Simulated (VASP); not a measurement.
# BaTiO3 (P4mm) in VASP: notebook, part 2 of 2

VASP 6.6.1.

## 4. Single point, PBE+U (atoms displaced along a vibrational mode, the cell strained)

INCAR reads:

```
SYSTEM = BaTiO3
ALGO = Normal
EDIFF = 1E-6
ENCUT = 520
GGA = PE
ISIF = 2
ISMEAR = 0
LASPH = .TRUE.
LCHARG = .FALSE.
LDAU = .TRUE.
LDAUJ = 0 0 0
LDAUL = -1 2 -1
LDAUPRINT = 1
LDAUTYPE = 2
LDAUU = 0 4 0
LMAXMIX = 4
LREAL = .FALSE.
LWAVE = .FALSE.
NBANDS = 28
NELM = 150
PREC = Accurate
SIGMA = 0.05
```

KPOINTS reads:

```
k-points
0
G
  8 8 8
  0 0 0
```

POSCAR reads:

```
BaTiO3
1.0
    4.0622910132      0.0000000000      0.0000000000
    0.0000000000      4.0622910132      0.0000000000
    0.0000000000      0.0000000000      4.0622910132
Ba Ti O
1 1 3
Direct
    0.5001142594      0.5000000000      0.5000000000
    0.0042288083      0.0000000000      0.0000000000
    0.4931245915      0.0000000000      0.0000000000
   -0.0033786990      0.5000000000      0.0000000000
   -0.0033786990      0.0000000000      0.5000000000
```

On the command line:

```bash
$ cat potpaw_PBE.64/Ba_sv/POTCAR potpaw_PBE.64/Ti_sv/POTCAR potpaw_PBE.64/O/POTCAR > POTCAR
$ mpirun -np 1 vasp_std > vasp.out
```

Run time: 2.3 min. Hardware: 1 thread of Intel Xeon Platinum 8259CL at 2.50GHz (Skylake/Cascade Lake), shared host; peak memory 0.27 GiB.

Results (log left out):

```yaml
Free_energy: -37.3496 eV
Pressure: -0.5 GPa
Largest_force: 0.045 eV/Å
Band_gap_on_the_k_mesh: 2.12 eV (least direct gap 2.36 eV)
```

Forces in eV/Å, atoms in the order of the input:
```
Ba   0.005  0.000  0.000
Ti  -0.018  0.000  0.000
O    0.045  0.000  0.000
O   -0.016  0.000  0.000
O   -0.016  0.000  0.000
```

Stress tensor (GPa, compression positive):
```
-0.34  0.00  0.00
 0.00 -0.61  0.00
 0.00  0.00 -0.61
```

Levels at points of the mesh, in eV from the valence-band top:
| k point | band 18 | band 19 | band 20 | band 21 | band 22 | band 23 |
| --- | --- | --- | --- | --- | --- | --- |
| (0.00, 0.00, 0.00) | -0.24 | -0.24 | -0.24 | 2.12 | 2.13 | 2.13 |
| (0.50, 0.00, 0.00) | -1.71 | -0.78 | -0.78 | 2.28 | 3.66 | 3.69 |
| (0.00, 0.50, 0.00) | -1.67 | -0.80 | -0.79 | 2.30 | 3.66 | 3.69 |
| (0.50, 0.50, 0.00) | -0.91 | -0.91 | -0.09 | 3.70 | 3.71 | 4.11 |
| (0.00, 0.50, 0.50) | -0.92 | -0.92 | -0.08 | 3.70 | 3.70 | 4.11 |
| (0.50, 0.50, 0.50) | -0.01 | -0.01 | 0.00 | 4.32 | 4.32 | 4.32 |

Eigenvalues of the final occupation matrices:
| site | spin | trace | eigenvalues |
| --- | --- | --- | --- |
| site 2 d | 1 | 0.77 | 0.10 0.10 0.10 0.23 0.23 |
| site 2 d | 2 | 0.77 | 0.10 0.10 0.10 0.23 0.23 |

Caveat: the cell differs from its parent crystal (atoms displaced along a vibrational mode, the cell strained); spin-orbit coupling is left out, which moves the levels of the heavy elements. A k mesh can miss the band edges.

## 5. Single point, PBE+U (atoms displaced along a vibrational mode, the cell strained)

INCAR reads:

```
SYSTEM = BaTiO3
PREC = Accurate
ENCUT = 520
EDIFF = 1E-6
ISMEAR = 0
SIGMA = 0.05
LREAL = .FALSE.
LASPH = .TRUE.
NELM = 150
ALGO = Normal
ISIF = 2
LWAVE = .FALSE.
LCHARG = .FALSE.
LMAXMIX = 4
LDAU = .TRUE.
LDAUTYPE = 2
LDAUL = -1 2 -1
LDAUU = 0 4 0
LDAUJ = 0 0 0
LDAUPRINT = 1
GGA = PE
NBANDS = 28
```

KPOINTS reads:

```
Automatic mesh
0
G
  8 8 8
  0 0 0
```

POSCAR reads:

```
BaTiO3
1.0
    4.0961333662      0.0000000000      0.0000000000
    0.0000000000      4.0961333662      0.0000000000
    0.0000000000      0.0000000000      4.0961333662
Ba Ti O
1 1 3
Direct
    0.5004578627      0.5000000000      0.5000000000
    0.0169457659      0.0000000000      0.0000000000
    0.4724487242      0.0000000000      0.0000000000
   -0.0135391909      0.5000000000      0.0000000000
   -0.0135391909      0.0000000000      0.5000000000
```

Potentials or basis: VASP PAW PBE potentials, release 64 (Ba_sv, Ti_sv, O).

On the command line:

```bash
$ cat potpaw_PBE.64/Ba_sv/POTCAR potpaw_PBE.64/Ti_sv/POTCAR potpaw_PBE.64/O/POTCAR > POTCAR
$ mpirun -np 1 vasp_std > vasp.out
```

OUTCAR:

```text
SYSTEM = BaTiO3
   PREC = Accurate
   ENCUT = 520
   EDIFF = 1E-6
   ISMEAR = 0
   LREAL = .FALSE.
   LASPH = .TRUE.
   NELM = 150
   ISIF = 2
   GGA = PE

 ion  position               nearest neighbor table
   1  0.500  0.500  0.500-   4 2.86   5 2.86   4 2.86   5 2.86   3 2.90   3 2.90   3 2.90   3 2.90
                             4 2.94   5 2.94   4 2.94   5 2.94   2 3.51   2 3.51   2 3.51   2 3.51
   2  0.017  0.000  0.000-   3 1.87   4 2.05   5 2.05   5 2.05   4 2.05   3 2.23   1 3.51   1 3.51
                             1 3.51   1 3.51   1 3.59   1 3.59   1 3.59   1 3.59
   3  0.472  0.000  0.000-   2 1.87   2 2.23   1 2.90   1 2.90   1 2.90   1 2.90
   4  0.986  0.500  0.000-   2 2.05   2 2.05   1 2.86   1 2.86   1 2.94   1 2.94
   5  0.986  0.000  0.500-   2 2.05   2 2.05   1 2.86   1 2.86   1 2.94   1 2.94

  LATTYP: Found a simple cubic cell.
 ALAT       =     4.0961333662

  Lattice vectors:

 A1 = (   4.0961333662,   0.0000000000,   0.0000000000)
 A2 = (   0.0000000000,   4.0961333662,   0.0000000000)
 A3 = (   0.0000000000,   0.0000000000,   4.0961333662)

Analysis of symmetry for initial positions (statically):
=====================================================================
 Subroutine PRICEL returns:
 Original cell was already a primitive cell.

 Routine SETGRP: Setting up the symmetry group for a
 simple cubic supercell.

 Subroutine GETGRP returns: Found  8 space group operations
 (whereof  8 operations were pure point group operations)
 out of a pool of 48 trial point group operations.

The static configuration has the point symmetry C_4v.

Analysis of symmetry for dynamics (positions and initial velocities):
=====================================================================
 Subroutine PRICEL returns:
 Original cell was already a primitive cell.

 Routine SETGRP: Setting up the symmetry group for a
 simple cubic supercell.

 Subroutine GETGRP returns: Found  8 space group operations
 (whereof  8 operations were pure point group operations)
 out of a pool of 48 trial point group operations.

The dynamic configuration has the point symmetry C_4v.

 Subroutine INISYM returns: Found  8 space group operations
 (whereof  8 operations are pure point group operations),
 and found     1 'primitive' translations

----------------------------------------------------------------------------------------

                                     Primitive cell

  volume of cell :      68.7262

  direct lattice vectors                    reciprocal lattice vectors
     4.096133366  0.000000000  0.000000000     0.244132676  0.000000000  0.000000000
     0.000000000  4.096133366  0.000000000     0.000000000  0.244132676  0.000000000
     0.000000000  0.000000000  4.096133366     0.000000000  0.000000000  0.244132676

  length of vectors
     4.096133366  4.096133366  4.096133366     0.244132676  0.244132676  0.244132676

  position of ions in fractional coordinates (direct lattice)
     0.500457863  0.500000000  0.500000000
     0.016945766  0.000000000  0.000000000
[... 105 lines left out ...]
  Fermi-wavevector in a.u.,A,eV,Ry     =   1.366850  2.582971 25.419464  1.868278
  Thomas-Fermi vector in A             =   2.492954
   LORBIT       =      0    0 simple, 1 ext, 2 COOP (PROOUT), +10 PAW based schemes
 LDA+U is selected, type is set to LDAUTYPE =  2
   angular momentum for each species LDAUL =    -1    2   -1
   U (eV)           for each species LDAUU =   0.0  4.0  0.0
   J (eV)           for each species LDAUJ =   0.0  0.0  0.0
   GGA     = PE    functional components
   LHFCALC =     F    Hartree Fock is set to
   AEXX    =    0.0000 exact exchange contribution
   IVDW    =     0    specifies the selected vdW correction
   LEPSILON=     F    determine dielectric tensor
   LRPA    =     F    only Hartree local field effects (RPA)
 non-spin polarized calculation
 Gauss-broadening in eV      SIGMA  =   0.05
  energy-cutoff  :      520.00
  volume of cell :       68.73
 maximum number of plane-waves:      1863
   NGX = 15   NGY = 15   NGZ = 15

atom =   2  type =  2  l = 2

 onsite density matrix

spin component  1

  0.1104  0.0000 -0.0000  0.0000  0.0000
  0.0000  0.0971  0.0000 -0.0000  0.0000
 -0.0000  0.0000  0.2250  0.0000 -0.0105
  0.0000 -0.0000  0.0000  0.1104  0.0000
  0.0000  0.0000 -0.0105  0.0000  0.2371

spin component  2

  0.1104  0.0000 -0.0000  0.0000  0.0000
  0.0000  0.0971  0.0000 -0.0000  0.0000
 -0.0000  0.0000  0.2250  0.0000 -0.0105
  0.0000 -0.0000  0.0000  0.1104  0.0000
  0.0000  0.0000 -0.0105  0.0000  0.2371

 occupancies and eigenvectors

  o =  0.0971  v =  0.0000 -1.0000  0.0000 -0.0000  0.0000  0.0000  0.0000  0.0000  0.0000  0.0000      0.0000  0.0000  0.0000  0.0000  0.0000  0.0000  0.0000  0.0000  0.0000  0.0000
  o =  0.0971  v =  0.0000  0.0000  0.0000  0.0000  0.0000  0.0000 -1.0000  0.0000 -0.0000  0.0000      0.0000  0.0000  0.0000  0.0000  0.0000  0.0000  0.0000  0.0000  0.0000  0.0000
  o =  0.1104  v =  0.0000 -0.0000 -0.0000  1.0000  0.0000  0.0000  0.0000  0.0000  0.0000  0.0000      0.0000  0.0000  0.0000  0.0000  0.0000  0.0000  0.0000  0.0000  0.0000  0.0000
  o =  0.1104  v =  0.0000  0.0000  0.0000  0.0000  0.0000  0.0000 -0.0000 -0.0000  1.0000  0.0000      0.0000  0.0000  0.0000  0.0000  0.0000  0.0000  0.0000  0.0000  0.0000  0.0000
  o =  0.1104  v =  0.0000  0.0000  0.0000  0.0000  0.0000  1.0000  0.0000  0.0000  0.0000  0.0000      0.0000  0.0000  0.0000  0.0000  0.0000  0.0000  0.0000  0.0000  0.0000  0.0000
  o =  0.1104  v =  1.0000  0.0000  0.0000  0.0000  0.0000  0.0000  0.0000  0.0000  0.0000  0.0000      0.0000  0.0000  0.0000  0.0000  0.0000  0.0000  0.0000  0.0000  0.0000  0.0000
  o =  0.2189  v =  0.0000  0.0000  0.8660 -0.0000  0.5000  0.0000  0.0000  0.0000  0.0000  0.0000      0.0000  0.0000  0.0000  0.0000  0.0000  0.0000  0.0000  0.0000  0.0000  0.0000
  o =  0.2189  v =  0.0000  0.0000  0.0000  0.0000  0.0000  0.0000  0.0000  0.8660 -0.0000  0.5000      0.0000  0.0000  0.0000  0.0000  0.0000  0.0000  0.0000  0.0000  0.0000  0.0000
  o =  0.2432  v =  0.0000  0.0000  0.0000  0.0000  0.0000  0.0000 -0.0000 -0.5000 -0.0000  0.8660      0.0000  0.0000  0.0000  0.0000  0.0000  0.0000  0.0000  0.0000  0.0000  0.0000
  o =  0.2432  v =  0.0000 -0.0000 -0.5000 -0.0000  0.8660  0.0000  0.0000  0.0000  0.0000  0.0000      0.0000  0.0000  0.0000  0.0000  0.0000  0.0000  0.0000  0.0000  0.0000  0.0000

 number of electron      40.0000003 magnetization

 Free energy of the ion-electron system (eV)
  ---------------------------------------------------
  ext. energy  EPLUGINS =         0.00000000
  ---------------------------------------------------
  free energy    TOTEN  =       -37.31172451 eV

  energy without entropy =      -37.31172451  energy(sigma->0) =      -37.31172451

 E-fermi :   3.8727     XC(G=0): -10.8958

 val. band max:        3.5186701307   @ k =   0.5000   0.5000   0.5000
 cond. band min:       5.6523399389   @ k =   0.0000   0.0000   0.0000
 fundamental gap:      2.1336698082
 Fermi energy:         3.8726547054

 k-point     1 :       0.0000    0.0000    0.0000
  band No.  band energies     occupation
      1     -54.4185      2.00000
      2     -30.6060      2.00000
      3     -30.5517      2.00000
      4     -30.5517      2.00000
      5     -21.5704      2.00000
      6     -13.3513      2.00000
[... 733 lines left out ...]
     27      11.2614      0.00000
     28      11.5247      0.00000

 [... further k-points ...]

------------------------ aborting loop because EDIFF is reached ----------------------------------------

  FORCE on cell =-STRESS in cart. coord.  units (eV):
  Direction    XX          YY          ZZ          XY          YZ          ZX
  --------------------------------------------------------------------------------------
  -------------------------------------------------------------------------------------
  Total        0.1782980     -1.6220453     -1.6220453      0.0000000      0.0000000      0.0000000
  in kB        4.1565660    -37.8138841    -37.8138841      0.0000000      0.0000000      0.0000000
  external PRESSURE =     -23.8237341 kB  Pullay stress =       0.0000000 kB

 VOLUME and BASIS-vectors are now :
 -----------------------------------------------------------------------------
  energy-cutoff  :      520.00
  volume of cell :       68.73
      direct lattice vectors                 reciprocal lattice vectors
     4.096133366  0.000000000  0.000000000     0.244132676  0.000000000  0.000000000
     0.000000000  4.096133366  0.000000000     0.000000000  0.244132676  0.000000000
     0.000000000  0.000000000  4.096133366     0.000000000  0.000000000  0.244132676

 POSITION                                       TOTAL-FORCE (eV/Angst)
 -----------------------------------------------------------------------------------
      2.04994      2.04807      2.04807         0.048585     -0.000000      0.000000
      0.06941      0.00000      0.00000        -0.466833     -0.000000      0.000000
      1.93521      0.00000      0.00000         0.447186      0.000000     -0.000000
      4.04068      2.04807      0.00000        -0.014469     -0.000000      0.000000
      4.04068      0.00000      2.04807        -0.014469     -0.000000     -0.000000
 -----------------------------------------------------------------------------------
    total drift:                                0.000326      0.000000      0.000007

  FREE ENERGIE OF THE ION-ELECTRON SYSTEM (eV)
  ---------------------------------------------------
  free  energy   TOTEN  =       -37.3117245108 eV

  energy  without entropy=      -37.3117245108  energy(sigma->0) =      -37.31172451
```

It took 2.3 min on 1 thread of Intel Xeon Platinum 8259CL at 2.50GHz (Skylake/Cascade Lake), shared host; peak memory 0.27 GiB.

What came out:

| Property | Result |
| --- | --- |
| Free energy | -37.3117 eV |
| Pressure | -2.4 GPa |
| Largest force | 0.467 eV/Å |
| Band gap on the k mesh | 2.13 eV (least direct gap 2.54 eV) |

Forces in eV/Å, atoms in the order of the input:
```
Ba   0.049  0.000  0.000
Ti  -0.467  0.000  0.000
O    0.447  0.000  0.000
O   -0.014  0.000  0.000
O   -0.014  0.000  0.000
```

Eigenvalues of the final occupation matrices:
| site | spin | trace | eigenvalues |
| --- | --- | --- | --- |
| site 2 d | 1 | 0.78 | 0.10 0.11 0.11 0.22 0.24 |
| site 2 d | 2 | 0.78 | 0.10 0.11 0.11 0.22 0.24 |

Caveat: the cell differs from its parent crystal (atoms displaced along a vibrational mode, the cell strained); spin-orbit coupling is left out, which moves the levels of the heavy elements. A k mesh can miss the band edges.

## 6. Summary

```tsv
cell	gap on the mesh (eV)	pressure (GPa)	largest force (eV/Å)
a = 4.062 Å, 5 atoms, atomic positions A	2.13	-0.1	0.15
a = 4.062 Å, 5 atoms, atomic positions B	2.16	0.5	0.35
a = 4.062 Å, 5 atoms, atomic positions C	2.12	-0.5	0.05
a = 4.096 Å, 5 atoms, atomic positions D	2.13	-2.4	0.47
```

Alike in all rows: task single point; level PBE+U; potentials or basis VASP PAW PBE potentials, release 64 (Ba_sv, Ti_sv, O); no spin polarisation; Ti d U = 4.0 eV; k mesh 8 × 8 × 8; cutoff (eV) 520; smearing gaussian 0.05 eV.

Caveats: spin-orbit coupling is left out, which moves the levels of the heavy elements.

Absolute energies hang on the potentials; compare differences alone.
